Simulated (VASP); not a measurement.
# Na2S (Fm-3m) in VASP: single point with PBEsol

Aim: the single point of Na2S with PBEsol.

Everything below comes from runs of VASP 6.6.1. Logs are shortened: lines on timing, memory, paths and dates and some standing lists are left out, and cuts for length are marked.

**1. The cell of the first run**

It takes space group Fm-3m (No. 225, cubic). Conventional cell: a = 6.511 Å, b = 6.511 Å, c = 6.511 Å, α = 90.00°, β = 90.00°, γ = 90.00°. Within 3.7 Å of S (site symmetry m-3m) lie 8 Na at 2.82 Å. Na (site symmetry -43m) has 4 S at 2.82 Å and 6 Na at 3.26 Å within 3.7 Å.

**2. Single point, PBEsol**

File INCAR:

```
SYSTEM = Na2S
PREC     = Accurate       ! precision mode
ENCUT    = 1130           ! plane-wave cutoff, eV
EDIFF    = 1E-6           ! SCF threshold, eV
ISMEAR   = 0              ! smearing method
SIGMA    = 0.5            ! smearing width, eV
LREAL    = .False.        ! projectors in reciprocal space
LASPH    = .True.         ! aspherical terms in the spheres
NELM     = 120            ! most SCF steps
ALGO     = Normal         ! electronic algorithm
ISIF     = 2              ! what is computed and relaxed
LWAVE    = .False.        ! write WAVECAR
LCHARG   = .False.        ! write CHGCAR
GGA      = PS             ! functional
NBANDS   = 19             ! bands
GGA_COMPAT= .False.
```

File KPOINTS:

```
Automatic mesh
0
Gamma
  6 6 6
  0 0 0
```

File POSCAR:

```
Na2S
1.0
    0.0000000000      3.2554324741      3.2554324741
    3.2554324741      0.0000000000      3.2554324741
    3.2554324741      3.2554324741      0.0000000000
S Na
1 2
Direct
    0.0000000000      0.0000000000      0.0000000000
    0.2500000000      0.2500000000      0.2500000000
    0.7500000000      0.7500000000      0.7500000000
```

Potentials or basis: VASP PAW PBE potentials, release 64 (S, Na_sv).

Started as:

```sh
$ cat potpaw_PBE.64/S/POTCAR potpaw_PBE.64/Na_sv/POTCAR > POTCAR
$ mpirun -np 1 vasp_std > vasp.out
```

OUTCAR:

```text
SYSTEM = Na2S
   PREC = Accurate
   ENCUT = 1130
   EDIFF = 1E-6
   ISMEAR = 0
   LREAL = .False.
   LASPH = .True.
   NELM = 120
   ISIF = 2
   GGA = PS

 ion  position               nearest neighbor table
   1  0.000  0.000  0.000-
   2  0.250  0.250  0.250-
   3  0.750  0.750  0.750-

  LATTYP: Found a face centered cubic cell.
 ALAT       =     6.5108649482

  Lattice vectors:

 A1 = (   0.0000000000,   3.2554324741,   3.2554324741)
 A2 = (   3.2554324741,   0.0000000000,   3.2554324741)
 A3 = (   3.2554324741,   3.2554324741,   0.0000000000)

Analysis of symmetry for initial positions (statically):
=====================================================================
 Subroutine PRICEL returns:
 Original cell was already a primitive cell.

 Routine SETGRP: Setting up the symmetry group for a
 face centered cubic supercell.

 Subroutine GETGRP returns: Found 48 space group operations
 (whereof 48 operations were pure point group operations)
 out of a pool of 48 trial point group operations.

The static configuration has the point symmetry O_h .

Analysis of symmetry for dynamics (positions and initial velocities):
=====================================================================
 Subroutine PRICEL returns:
 Original cell was already a primitive cell.

 Routine SETGRP: Setting up the symmetry group for a
 face centered cubic supercell.

 Subroutine GETGRP returns: Found 48 space group operations
 (whereof 48 operations were pure point group operations)
 out of a pool of 48 trial point group operations.

The dynamic configuration has the point symmetry O_h .

 Subroutine INISYM returns: Found 48 space group operations
 (whereof 48 operations are pure point group operations),
 and found     1 'primitive' translations

----------------------------------------------------------------------------------------

                                     Primitive cell

  volume of cell :      69.0011

  direct lattice vectors                    reciprocal lattice vectors
     0.000000000  3.255432474  3.255432474    -0.153589424  0.153589424  0.153589424
[... 71 lines left out ...]
   ISTART =      0    job   : 0-new  1-cont  2-samecut
   ICHARG =      2    charge: 1-file 2-atom 10-const
   ISPIN  =      1    spin polarized calculation?
   LNONCOLLINEAR =      F non collinear calculations
   LSORBIT =      F    spin-orbit coupling
   LASPH  =      T    aspherical Exc in radial PAW
   ENCUT  = 1130.0 eV  83.05 Ry    9.11 a.u.  12.62 12.62 12.62*2*pi/ulx,y,z
   NELM   =    120;   NELMIN=  2; NELMDL= -5     # of ELM steps
   EDIFF  = 0.1E-05   stopping-criterion for ELM
   LREAL  =      F    real-space projection
   EDIFFG = 0.1E-04   stopping-criterion for IOM
   NSW    =      0    number of steps for IOM
   IBRION =     -1    ionic relax: 0-MD 1-quasi-New 2-CG
   NFREE  =      0    steps in history (QN), initial steepest desc. (CG)
   ISIF   =      2    stress and relaxation
   ISYM   =      2    0-nonsym 1-usesym 2-fastsym
   POTIM  = 0.5000    time-step for ionic-motion
   TEBEG  =    0.0;   TEEND  =   0.0 temperature during run
   PSTRESS=    0.0 pullay stress
   NELECT =      24.0000    total number of electrons
   NUPDOWN=      -1.0000    fix difference up-down
   EMIN   =  10.00;   EMAX   =-10.00  energy-range for DOS
   EFERMI =   0.00;   METHOD = LEGACY
   ISMEAR =     0;   SIGMA  =   0.50  broadening in eV -4-tet -1-fermi 0-gaus
   EFERMI_NEDOS =   21; number of points for ismear=-14 and -15
   IALGO  =     38    algorithm
   IMIX   =      4    mixing-type and parameters
     AMIX     =   0.40;   BMIX     =  1.00
     AMIX_MAG =   1.60;   BMIX_MAG =  1.00
  volume/ion in A,a.u.               =      23.00       155.21
  Fermi-wavevector in a.u.,A,eV,Ry     =   1.151313  2.175665 18.034801  1.325520
  Thomas-Fermi vector in A             =   2.287971
   LORBIT       =      0    0 simple, 1 ext, 2 COOP (PROOUT), +10 PAW based schemes
   GGA     = PS    functional components
   LHFCALC =     F    Hartree Fock is set to
   AEXX    =    0.0000 exact exchange contribution
   IVDW    =     0    specifies the selected vdW correction
   LEPSILON=     F    determine dielectric tensor
   LRPA    =     F    only Hartree local field effects (RPA)
 non-spin polarized calculation
 Gauss-broadening in eV      SIGMA  =   0.50
  energy-cutoff  :     1130.00
  volume of cell :       69.00
 maximum number of plane-waves:      5978
   NGX = 25   NGY = 25   NGZ = 25

 number of electron      23.9999995 magnetization

 Free energy of the ion-electron system (eV)
  ---------------------------------------------------
  ext. energy  EPLUGINS =         0.00000000
  ---------------------------------------------------
  free energy    TOTEN  =       -10.39667574 eV

  energy without entropy =      -10.39663059  energy(sigma->0) =      -10.39665316

 E-fermi :   1.8384     XC(G=0):  -7.9788

 val. band max:        0.4569415763   @ k =   0.0000   0.0000   0.0000
 cond. band min:       2.8666901076   @ k =   0.0000   0.0000   0.0000
 fundamental gap:      2.4097485313
 Fermi energy:         1.8383764278

 k-point     1 :       0.0000    0.0000    0.0000
  band No.  band energies     occupation
      1     -49.5062      2.00000
      2     -49.4933      2.00000
      3     -21.6246      2.00000
      4     -21.6246      2.00000
      5     -21.6246      2.00000
      6     -21.5672      2.00000
[... 329 lines left out ...]
      6     -21.5789      2.00000
[... 11 lines left out ...]
     18      11.6292      0.00000
     19      12.4319      0.00000

------------------------ aborting loop because EDIFF is reached ----------------------------------------

  FORCE on cell =-STRESS in cart. coord.  units (eV):
  Direction    XX          YY          ZZ          XY          YZ          ZX
  --------------------------------------------------------------------------------------
  -------------------------------------------------------------------------------------
  Total       -0.1293952     -0.1293952     -0.1293952      0.0000000      0.0000000      0.0000000
  in kB       -3.0045035     -3.0045035     -3.0045035      0.0000000      0.0000000      0.0000000
  external PRESSURE =      -3.0045035 kB  Pullay stress =       0.0000000 kB

 VOLUME and BASIS-vectors are now :
 -----------------------------------------------------------------------------
  energy-cutoff  :     1130.00
  volume of cell :       69.00
      direct lattice vectors                 reciprocal lattice vectors
     0.000000000  3.255432474  3.255432474    -0.153589424  0.153589424  0.153589424
     3.255432474  0.000000000  3.255432474     0.153589424 -0.153589424  0.153589424
     3.255432474  3.255432474  0.000000000     0.153589424  0.153589424 -0.153589424

 POSITION                                       TOTAL-FORCE (eV/Angst)
 -----------------------------------------------------------------------------------
      0.00000      0.00000      0.00000        -0.000000      0.000000     -0.000000
      1.62772      1.62772      1.62772         0.000000      0.000000      0.000000
      4.88315      4.88315      4.88315         0.000000     -0.000000     -0.000000
 -----------------------------------------------------------------------------------
    total drift:                               -0.000000      0.000000     -0.000000

  FREE ENERGIE OF THE ION-ELECTRON SYSTEM (eV)
  ---------------------------------------------------
  free  energy   TOTEN  =       -10.3966757370 eV

  energy  without entropy=      -10.3966305898  energy(sigma->0) =      -10.39665316
```

It took 54 s on 1 thread of Intel Xeon Platinum 8559C (Emerald Rapids), shared host; peak memory 0.34 GiB.

What came out:

```
Free energy            : -10.3967 eV
Pressure               : -0.3 GPa
Band gap on the k mesh : 2.41 eV
```

Caveat: so wide a smearing shifts energies and pressures; the structure was generated, so it needn't be the stable form of Na2S; the PAW data sets were made with another functional, which shifts forces and pressure a little.
